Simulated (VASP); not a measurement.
# ZnO in VASP: single point with PBE

Aim: the single point of ZnO with PBE.

Program: VASP 6.6.1. These are calculated values, not measurements. Logs are shortened: lines on timing, memory, paths and dates and some standing lists are left out, and cuts for length are marked.

### Step 1. The cell of the first run

The cell holds a slab with vacuum, 24 atoms: a = 5.680 Å, b = 5.680 Å, c = 30.691 Å, α = 90.00°, β = 90.00°, γ = 120.00°.

### Step 2. Single point, PBE

INCAR reads:

```
SYSTEM = ZnO
ALGO = Normal
DIPOL = 0.5 0.5 0.383
EDIFF = 1E-7
ENCUT = 520
GGA = PE
IDIPOL = 3
ISIF = 2
ISMEAR = 0
LASPH = .True.
LCHARG = .False.
LDIPOL = .True.
LREAL = Auto
LUSENCCL = .False.
LWAVE = .False.
NBANDS = 126
NELM = 60
PREC = Accurate
SIGMA = 0.1
```

KPOINTS reads:

```
k-points
0
Gamma
  6 6 1
  0 0 0
```

POSCAR reads:

```
ZnO
1.0
    5.6802178820      0.0000000000      0.0000000000
   -2.8401089410      4.9192129848      0.0000000000
    0.0000000000      0.0000000000     30.6908449029
O Zn
12 12
Direct
    0.6669923007      0.6663493250      0.2485721075
    0.3336612614     -0.0003154871      0.2478024242
    0.0003280686      0.3330142372      0.2588051062
    0.3366437629      0.3322616430      0.3346701710
    0.0010817535      0.6701022599      0.3346547767
    0.6632491348     -0.0033058995      0.3346644478
    0.6670001293      0.6663551113      0.4170714770
    0.3336530070     -0.0003222012      0.4185155298
    0.0003290055      0.3330193976      0.4365225419
    0.3476462576      0.3367986798      0.5066888456
   -0.0034652670      0.6765489364      0.5066832671
    0.6567810938     -0.0143055316      0.5066820047
    0.3423146174      0.3325068799      0.2576966184
    0.0008369162      0.6755153091      0.2577008485
    0.6578295441     -0.0089714856      0.2576980469
    0.6670037826      0.6663561101      0.3464967323
    0.3336513223     -0.0003273491      0.3472714179
    0.0003299488      0.3330116311      0.3294419565
    0.3421164003      0.3350211238      0.4322675689
   -0.0016784573      0.6728227095      0.4322823292
    0.6605329894     -0.0087772552      0.4322732228
    0.6669902469      0.6663559386      0.5278211724
    0.3336618698     -0.0003226310      0.5218223688
    0.0003298326      0.3330131030      0.5049953154
```

Potentials or basis: VASP PAW PBE potentials, release 64 (O, Zn).

Command:

```
$ cat potpaw_PBE.64/O/POTCAR potpaw_PBE.64/Zn/POTCAR > POTCAR
$ mpirun -np 1 vasp_std > vasp.out
```

OUTCAR:

```text
SYSTEM = ZnO
   EDIFF = 1E-7
   ENCUT = 520
   GGA = PE
   ISIF = 2
   ISMEAR = 0
   LASPH = .True.
   LREAL = Auto
   NELM = 60
   PREC = Accurate

 ion  position               nearest neighbor table
   1  0.667  0.666  0.249-  13 1.89  15 1.89  14 1.89
   2  0.334  1.000  0.248-  13 1.89  15 1.89  14 1.89
   3  0.000  0.333  0.259-  13 1.94  15 1.94  14 1.94  18 2.17
   4  0.337  0.332  0.335-  18 1.92  17 1.92  16 1.92  13 2.36
   5  0.001  0.670  0.335-  18 1.92  17 1.92  16 1.92  14 2.36
   6  0.663  0.997  0.335-  18 1.92  17 1.92  16 1.92  15 2.36
   7  0.667  0.666  0.417-  20 1.92  19 1.92  21 1.92  16 2.17
   8  0.334  1.000  0.419-  20 1.93  19 1.93  21 1.93  17 2.19
   9  0.000  0.333  0.437-  19 1.94  21 1.94  20 1.94  24 2.10
  10  0.348  0.337  0.507-  23 1.93  22 1.95  24 1.96  19 2.28
  11  0.997  0.677  0.507-  23 1.93  22 1.95  24 1.96  20 2.28
  12  0.657  0.986  0.507-  23 1.93  22 1.95  24 1.96  21 2.28
  13  0.342  0.333  0.258-   2 1.89   1 1.89   3 1.94   4 2.36  18 2.94
  14  0.001  0.676  0.258-   2 1.89   1 1.89   3 1.94   5 2.36  18 2.94
  15  0.658  0.991  0.258-   2 1.89   1 1.89   3 1.94   6 2.36  18 2.94
  16  0.667  0.666  0.346-   5 1.92   6 1.92   4 1.92   7 2.17
  17  0.334  1.000  0.347-   5 1.92   4 1.92   6 1.92   8 2.19
  18  0.000  0.333  0.329-   4 1.92   6 1.92   5 1.92   3 2.17  14 2.94  15 2.94  13 2.94
  19  0.342  0.335  0.432-   7 1.92   8 1.93   9 1.94  10 2.28  24 2.95
  20  0.998  0.673  0.432-   7 1.92   8 1.93   9 1.94  11 2.28  24 2.95
  21  0.661  0.991  0.432-   7 1.92   8 1.93   9 1.94  12 2.28  24 2.95
  22  0.667  0.666  0.528-  10 1.95  12 1.95  11 1.95
  23  0.334  1.000  0.522-  12 1.93  10 1.93  11 1.93
  24  0.000  0.333  0.505-  10 1.96  12 1.96  11 1.96   9 2.10  20 2.95  21 2.95  19 2.95

  LATTYP: Found a hexagonal cell.
 ALAT       =     5.6802178820
 C/A-ratio  =     5.4031105039

  Lattice vectors:

 A1 = (   5.6802178820,   0.0000000000,   0.0000000000)
 A2 = (  -2.8401089410,   4.9192129848,   0.0000000000)
 A3 = (   0.0000000000,   0.0000000000,  30.6908449029)

Analysis of symmetry for initial positions (statically):
=====================================================================
 Subroutine PRICEL returns:
 Original cell was already a primitive cell.

 Routine SETGRP: Setting up the symmetry group for a
 hexagonal supercell.

 Subroutine GETGRP returns: Found  1 space group operations
 (whereof  1 operations were pure point group operations)
 out of a pool of 24 trial point group operations.

The static configuration has the point symmetry C_1 .

Analysis of symmetry for dynamics (positions and initial velocities):
=====================================================================
 Subroutine PRICEL returns:
 Original cell was already a primitive cell.

 Routine SETGRP: Setting up the symmetry group for a
 hexagonal supercell.

 Subroutine GETGRP returns: Found  1 space group operations
 (whereof  1 operations were pure point group operations)
 out of a pool of 24 trial point group operations.

The dynamic configuration has the point symmetry C_1 .

 Subroutine INISYM returns: Found  1 space group operations
 (whereof  1 operations are pure point group operations),
 and found     1 'primitive' translations

----------------------------------------------------------------------------------------

                                     Primitive cell

  volume of cell :     857.5698

  direct lattice vectors                    reciprocal lattice vectors
     5.680217882  0.000000000  0.000000000     0.176049585  0.101642275 -0.000000000
    -2.840108941  4.919212985  0.000000000     0.000000000  0.203284550  0.000000000
     0.000000000  0.000000000 30.690844903     0.000000000 -0.000000000  0.032583007

  length of vectors
     5.680217882  5.680217882 30.690844903     0.203284550  0.203284550  0.032583007

  position of ions in fractional coordinates (direct lattice)
     0.666992301  0.666349325  0.248572108
     0.333661261  0.999684513  0.247802424
     0.000328069  0.333014237  0.258805106
     0.336643763  0.332261643  0.334670171
     0.001081754  0.670102260  0.334654777
     0.663249135  0.996694101  0.334664448
[... 16 lines left out ...]
     0.333661870  0.999677369  0.521822369
     0.000329833  0.333013103  0.504995315

  ion indices of the primitive-cell ions
   primitive index   ion index
                 1           1
                 2           2
                 3           3
                 4           4
                 5           5
                 6           6
[... 16 lines left out ...]
                23          23
                24          24

----------------------------------------------------------------------------------------

 KPOINTS: k-points

Automatic generation of k-mesh.
 Grid dimensions read from file:
 generate k-points for:    6    6    1

 Generating k-lattice:

  Cartesian coordinates                     Fractional coordinates (reciprocal lattice)
     0.029341597  0.016940379 -0.000000000     0.166666667  0.000000000  0.000000000
     0.000000000  0.033880758  0.000000000     0.000000000  0.166666667  0.000000000
     0.000000000 -0.000000000  0.032583007     0.000000000  0.000000000  1.000000000

  Length of vectors
     0.033880758  0.033880758  0.032583007

  Shift w.r.t. Gamma in fractional coordinates (k-lattice)
     0.000000000  0.000000000  0.000000000

 Subroutine IBZKPT returns following result:
 ===========================================

 Found     20 irreducible k-points:

 Following reciprocal coordinates:
            Coordinates               Weight
  0.000000  0.000000  0.000000      1.000000
  0.166667  0.000000  0.000000      2.000000
  0.000000  0.166667  0.000000      2.000000
 -0.166667  0.166667  0.000000      2.000000
  0.333333  0.000000  0.000000      2.000000
  0.000000  0.333333  0.000000      2.000000
[... 12 lines left out ...]
  0.500000 -0.166667  0.000000      2.000000
  0.333333  0.333333  0.000000      2.000000
   k-points           NKPTS =     20   k-points in BZ     NKDIM =     20   number of bands    NBANDS=    126
   number of dos      NEDOS =    301   number of ions     NIONS =     24
   total plane-waves  NPLWV = 423360
   dimension x,y,z NGX =    42 NGY =   42 NGZ =  240
   dimension x,y,z NGXF=    84 NGYF=   84 NGZF=  480
   ions per type =              12  12
   NGX,Y,Z   is equivalent  to a cutoff of  12.29, 12.29, 13.00 a.u.
   NGXF,Y,Z  is equivalent  to a cutoff of  24.58, 24.58, 26.00 a.u.
 SYSTEM =  ZnO
   PREC   = accura    normal or accurate (medium, high low for compatibility)
   ISTART =      0    job   : 0-new  1-cont  2-samecut
   ICHARG =      2    charge: 1-file 2-atom 10-const
   ISPIN  =      1    spin polarized calculation?
   LNONCOLLINEAR =      F non collinear calculations
   LSORBIT =      F    spin-orbit coupling
   LASPH  =      T    aspherical Exc in radial PAW
   ENCUT  =  520.0 eV  38.22 Ry    6.18 a.u.  10.56 10.56 57.06*2*pi/ulx,y,z
   NELM   =     60;   NELMIN=  2; NELMDL= -5     # of ELM steps
   EDIFF  = 0.1E-06   stopping-criterion for ELM
   LREAL  =      T    real-space projection
   EDIFFG = 0.1E-05   stopping-criterion for IOM
   NSW    =      0    number of steps for IOM
   IBRION =     -1    ionic relax: 0-MD 1-quasi-New 2-CG
   NFREE  =      0    steps in history (QN), initial steepest desc. (CG)
   ISIF   =      2    stress and relaxation
   ISYM   =      2    0-nonsym 1-usesym 2-fastsym
   POTIM  = 0.5000    time-step for ionic-motion
   TEBEG  =    0.0;   TEEND  =   0.0 temperature during run
   PSTRESS=    0.0 pullay stress
   NELECT =     216.0000    total number of electrons
   NUPDOWN=      -1.0000    fix difference up-down
   EMIN   =  10.00;   EMAX   =-10.00  energy-range for DOS
   EFERMI =   0.00;   METHOD = LEGACY
   ISMEAR =     0;   SIGMA  =   0.10  broadening in eV -4-tet -1-fermi 0-gaus
   EFERMI_NEDOS =   21; number of points for ismear=-14 and -15
   IALGO  =     38    algorithm
   IMIX   =      4    mixing-type and parameters
     AMIX     =   0.40;   BMIX     =  1.00
     AMIX_MAG =   1.60;   BMIX_MAG =  1.00
  volume/ion in A,a.u.               =      35.73       241.13
  Fermi-wavevector in a.u.,A,eV,Ry     =   1.033879  1.953747 14.543338  1.068905
  Thomas-Fermi vector in A             =   2.168147
   LORBIT       =      0    0 simple, 1 ext, 2 COOP (PROOUT), +10 PAW based schemes
   GGA     = PE    functional components
   LHFCALC =     F    Hartree Fock is set to
   AEXX    =    0.0000 exact exchange contribution
   IVDW    =     0    specifies the selected vdW correction
   LEPSILON=     F    determine dielectric tensor
   LRPA    =     F    only Hartree local field effects (RPA)
 non-spin polarized calculation
 Gauss-broadening in eV      SIGMA  =   0.10
  energy-cutoff  :      520.00
  volume of cell :      857.57
 maximum number of plane-waves:     23140
   NGX = 21   NGY = 21   NGZ =115

 number of electron     216.0000179 magnetization

 dipolmoment           0.000000      0.000000     -0.502005 electrons x Angstroem

 Free energy of the ion-electron system (eV)
  ---------------------------------------------------
  ext. energy  EPLUGINS =         0.00000000
  ---------------------------------------------------
  free energy    TOTEN  =      -103.00976771 eV

  energy without entropy =     -102.99230995  energy(sigma->0) =     -103.00103883

 E-fermi :  -2.3987     XC(G=0):  -4.1723

 val. band max:       -2.4441253036   @ k =   0.1667   0.0000   0.0000
 cond. band min:      -2.3851779975   @ k =   0.1667   0.0000   0.0000
 fundamental gap:      0.0589473061
 Fermi energy:        -2.3986528992

 k-point     1 :       0.0000    0.0000    0.0000
  band No.  band energies     occupation
      1     -21.7427      2.00000
      2     -21.1695      2.00000
      3     -21.1692      2.00000
      4     -21.0419      2.00000
      5     -20.6451      2.00000
      6     -20.5692      2.00000
[... 112 lines left out ...]
    119       3.3758      0.00000
[... 2336 lines left out ...]
    119       2.6179      0.00000
    120       2.6266      0.00000
 [bands above 120 left out]

------------------------ aborting loop because EDIFF is reached ----------------------------------------

 vacuum level on the upper side and lower side of the slab       (xc-potential included)        -1.604         1.593

  FORCE on cell =-STRESS in cart. coord.  units (eV):
  Direction    XX          YY          ZZ          XY          YZ          ZX
  --------------------------------------------------------------------------------------
  -------------------------------------------------------------------------------------
  Total       10.1841256     10.1801043      0.0556313     -0.0017072     -0.0015214      0.0007960
  in kB       19.0267610     19.0192481      0.1039347     -0.0031895     -0.0028424      0.0014871
  external PRESSURE =      12.7166479 kB  Pullay stress =       0.0000000 kB

 VOLUME and BASIS-vectors are now :
 -----------------------------------------------------------------------------
  energy-cutoff  :      520.00
  volume of cell :      857.57
      direct lattice vectors                 reciprocal lattice vectors
     5.680217882  0.000000000  0.000000000     0.176049585  0.101642275 -0.000000000
    -2.840108941  4.919212985  0.000000000     0.000000000  0.203284550  0.000000000
     0.000000000  0.000000000 30.690844903     0.000000000 -0.000000000  0.032583007

 POSITION                                       TOTAL-FORCE (eV/Angst)
 -----------------------------------------------------------------------------------
      1.89616      3.27791      7.62889        -0.002030      0.001199     -0.014463
     -0.94394      4.91766      7.60527         0.000259      0.000015     -0.023788
     -0.94393      1.63817      7.94295        -0.000595      0.000515      0.002162
      0.96855      1.63447     10.27131         0.012804      0.000611      0.068168
     -1.89702      3.29638     10.27084        -0.006693      0.007532      0.068008
      0.93668      4.90295     10.27113        -0.004531     -0.009051      0.067662
[... 16 lines left out ...]
     -0.94392      4.91763     16.01517        -0.000558      0.000488     -0.780473
     -0.94392      1.63816     15.49873        -0.000538      0.000416     -0.229212
 -----------------------------------------------------------------------------------
    total drift:                               -0.010923      0.004412      0.007453

  FREE ENERGIE OF THE ION-ELECTRON SYSTEM (eV)
  ---------------------------------------------------
  free  energy   TOTEN  =      -103.0097677147 eV

  energy  without entropy=     -102.9923099529  energy(sigma->0) =     -103.00103883

 vacuum level on the upper side and lower side of the slab         0.460         3.711
```

Run time: 4.3 min. Hardware: 1 × NVIDIA H100 80GB with 1 thread of Intel Xeon 8481C, shared host; peak memory 2.4 GiB.

Results:

```
Free energy            : -103.0098 eV
Largest force          : 1.177 eV/Å
Band gap on the k mesh : zero (bands 108 and 109 overlap by 0.14 eV)
```

Forces on the atoms (eV/Å):
```
O   -0.002  0.001 -0.014
O    0.000  0.000 -0.024
O   -0.001  0.001  0.002
O    0.013  0.001  0.068
O   -0.007  0.008  0.068
O   -0.005 -0.009  0.068
O   -0.002  0.001  0.124
O    0.000  0.001  0.131
O    0.001  0.000  0.089
O    0.128  0.039  0.868
O   -0.097  0.093  0.869
O   -0.029 -0.131  0.869
Zn  -0.015  0.000 -0.023
Zn   0.008 -0.014 -0.023
Zn   0.008  0.013 -0.023
Zn   0.000  0.000 -0.096
Zn   0.000  0.000 -0.093
Zn  -0.001  0.000 -0.048
Zn   0.001 -0.002 -0.208
Zn   0.002 -0.001 -0.208
Zn  -0.001  0.000 -0.208
Zn   0.000  0.000 -1.177
Zn  -0.001  0.000 -0.780
Zn  -0.001  0.000 -0.229
```

Levels at points of the mesh, in eV from the Fermi level:
```csv
k point,band 106,band 107,band 108,band 109,band 110,band 111
"(0.00, 0.00, 0.00)",-0.18,-0.18,0.15,0.15,1.38,2.31
"(0.50, 0.00, 0.00)",-0.63,-0.54,-0.52,0.85,1.43,3.05
"(0.00, 0.50, 0.00)",-0.63,-0.54,-0.52,0.85,1.43,3.05
"(0.50, 0.50, 0.00)",-0.63,-0.54,-0.52,0.85,1.43,3.05
```

The gap in the log of VASP goes by the Fermi energy; the results here count the filled bands.